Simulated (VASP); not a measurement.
Wanted: the native input for a VASP 6.6.1 run.

| Property | Result |
| --- | --- |
| Task | single point |
| Functional | PBE |
| Potentials or basis | VASP PAW PBE potentials, release 64 (Si, N, Ti_sv) |
| Cutoff | 520 eV |
| k mesh | 2 × 2 × 2, shifted |
| Occupations | fermi-dirac, width 0.01 eV |
| Spin | no spin polarisation |
| Dipole correction | no |
| Further INCAR settings | LREAL = Auto; ALGO = Normal; EDIFF = 1e-06; NBANDS = 129; ISYM = -1 |

The structure of TiSi18N24 (a cell with a defect) lies in POSCAR:

```
TiSi18N24
1.0
    7.6633883300      0.0000000000      0.0000000000
   -3.8316941700      6.6366889800      0.0000000000
    0.0000000000      0.0000000000      8.7784169900
Si N Ti
18 24 1
Direct
    0.2316991000      0.8234950900      0.2489632600
    0.4057827900      0.2305484900      0.0850158100
    0.8237497200      0.5908989400      0.0845363700
    0.1744247200      0.4061713800      0.2486296200
    0.5923859700      0.7665036300      0.2481611400
    0.7664483300      0.1735643200      0.0842254600
    0.2302953100      0.8262768200      0.5812249800
    0.4060875400      0.2286227600      0.4143959300
    0.8221599400      0.5905932600      0.4135437800
    0.1709159900      0.4015599700      0.5808479900
    0.5960615800      0.7673738800      0.5805676000
    0.7679451000      0.1744529400      0.4135641900
    0.2301088600      0.8225273300      0.9195771900
    0.4016261400      0.2294221500      0.7526312600
    0.8265684400      0.5945388000      0.7523329800
    0.1760255600      0.4065238000      0.9197347300
    0.5920929400      0.7683677400      0.9187940300
    0.7678532600      0.1702715600      0.7520592400
    0.3330480700      0.6655298000      0.2470882000
    0.6651218900      0.3315500200      0.0861758000
    0.9688895100      0.6696075000      0.2498437500
    0.2964961800      0.9690667300      0.0838074300
    0.6712374600      0.7002920900      0.0825374100
    0.3269120100      0.2967433100      0.2506753800
    0.0291964100      0.3275087800      0.0833855300
    0.7014126200      0.0279176400      0.2493626600
    0.3329530800      0.6654886900      0.5832382200
    0.6651614300      0.3310974900      0.4155089300
    0.9650197200      0.6745307700      0.5811237300
    0.3059350100      0.9686637100      0.4135690700
    0.6631961500      0.6920330600      0.4124624700
    0.3227747100      0.2891938500      0.5812584200
    0.0291474100      0.3362590000      0.4129739200
    0.7104255700      0.0316269000      0.5807149200
    0.3329903600      0.6659608800      0.9177353600
    0.6648418400      0.3309681600      0.7499701000
    0.9688086600      0.6609331200      0.9199812100
    0.2874073300      0.9652119500      0.7523471500
    0.6757044500      0.7080785900      0.7518375000
    0.3351085100      0.3052423600      0.9208240500
    0.0330224800      0.3227436700      0.7523097700
    0.6918343200      0.0282074500      0.9198013100
   -0.0007787700     -0.0010736700      0.6665339500
```

One way to write it, as run:

INCAR

```
PREC = Accurate
ENCUT = 520
EDIFF = 1E-6
ISMEAR = -1
SIGMA = 0.01
LREAL = Auto
LASPH = T
NELM = 120
ALGO = Normal
ISIF = 2
LWAVE = F
LCHARG = T
GGA = PE
LELF = T
LVHAR = T
NBANDS = 129
GGA_COMPAT = F
ISYM = -1
```

KPOINTS

```
explicit points
4
Reciprocal
  0.25000000   0.25000000   0.25000000 2
  0.25000000   0.25000000   0.75000000 2
  0.25000000   0.75000000   0.25000000 2
  0.25000000   0.75000000   0.75000000 2
```

Potentials or basis: VASP PAW PBE potentials, release 64 (Si, N, Ti_sv).

Command:

```console
$ cat potpaw_PBE.64/Si/POTCAR potpaw_PBE.64/N/POTCAR potpaw_PBE.64/Ti_sv/POTCAR > POTCAR
$ mpirun -np 1 vasp_std > vasp.out
```

Results of the run:

```json
{
 "Pressure": "1.8 GPa",
 "Largest force": "0.169 eV/Å",
 "Band gap on the k mesh": "0.51 eV"
}
```

It took 9.1 min on 1 thread of Intel(R) Xeon(R) Platinum 8259CL CPU @ 2.50GHz (Skylake/Cascade Lake) (shared host), peak memory 0.62 GiB.
